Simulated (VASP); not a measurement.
**MnVC4N4: single point with PBE**

MnVC4N4:

```
CELL_PARAMETERS angstrom
5.77551 0.00000 0.00000
0.00000 5.77551 0.00000
0.00000 0.00000 5.77551
ATOMIC_POSITIONS crystal
Mn 0.00000 0.00000 0.00000
V 0.50000 0.50000 0.50000
C 0.19222 0.19222 0.19222
C 0.19222 0.80778 0.80778
C 0.80778 0.19222 0.80778
C 0.80778 0.80778 0.19222
N 0.31147 0.31147 0.31147
N 0.31147 0.68853 0.68853
N 0.68853 0.31147 0.68853
N 0.68853 0.68853 0.31147
```

```
Program             : VASP 6.6.1
Task                : single point
Functional          : PBE
Potentials or basis : VASP PAW PBE potentials, release 64 (Mn_pv, V_sv, C, N)
Cutoff              : 520 eV
k mesh              : 6 × 6 × 6
Occupations         : gaussian, width 0.1 eV
Spin                : collinear spin, ferromagnetic start
Starting moments    : [3.28, 1.3, 0.0, 0.0, 0.0, 0.0, 0.0, 0.0, 0.0, 0.0] μB
```

```
Pressure                                              : 0.4 GPa
Largest force                                         : 0.228 eV/Å
Band gap on the k mesh                                : zero (filled and empty bands overlap)
Net moment                                            : 2.00 μB per cell
Site moments                                          : Mn +2.90; V -1.35; C -0.09; N +0.12 μB
Valence electrons inside the program's atomic spheres : Mn 11.86; V 11.63; C 2.54; N 3.92
```

Forces on the atoms (eV/Å):
```
Mn   0.000  0.000  0.000
V    0.000  0.000  0.000
C   -0.132 -0.132 -0.132
C   -0.132  0.132  0.132
C    0.132 -0.132  0.132
C    0.132  0.132 -0.132
N    0.122  0.122  0.122
N    0.122 -0.122 -0.122
N   -0.122  0.122 -0.122
N   -0.122 -0.122  0.122
```

Levels at points of the mesh, in eV from the Fermi level:
Spin up:
```csv
k point,band 30,band 31,band 32,band 33,band 34,band 35
"(0.00, 0.00, 0.00)",-0.96,-0.96,-0.96,0.91,0.91,1.31
"(0.50, 0.00, 0.00)",-1.15,-0.87,-0.87,0.80,1.07,1.54
"(0.50, 0.50, 0.00)",-1.04,-0.78,-0.78,0.77,1.08,1.49
"(0.50, 0.50, 0.50)",-0.80,-0.80,-0.80,0.99,0.99,1.44
```
Spin down:
| k point | band 26 | band 27 | band 28 | band 29 | band 30 | band 31 | band 32 | band 33 | band 34 | band 35 |
| --- | --- | --- | --- | --- | --- | --- | --- | --- | --- | --- |
| (0.00, 0.00, 0.00) | -4.18 | -4.18 | -1.31 | -1.31 | 0.04 | 0.04 | 0.04 | 0.79 | 0.79 | 1.67 |
| (0.50, 0.00, 0.00) | -4.26 | -4.26 | -1.13 | -0.68 | -0.37 | 0.23 | 0.30 | 0.30 | 1.44 | 1.48 |
| (0.50, 0.50, 0.00) | -4.27 | -4.27 | -1.03 | -0.66 | -0.39 | 0.21 | 0.54 | 0.54 | 1.46 | 1.49 |
| (0.50, 0.50, 0.50) | -4.03 | -4.03 | -1.25 | -1.25 | 0.37 | 0.37 | 0.37 | 0.80 | 0.80 | 1.61 |

Wall time 16 min on 1 thread of Intel Xeon 8481C (shared host), peak memory 0.56 GiB.

Caveat: a cell with one magnetic atom can't hold antiferromagnetic order, which such compounds often take. With open d or f shells a metallic result of PBE can be an artefact of self-interaction; +U or a hybrid may open a gap.
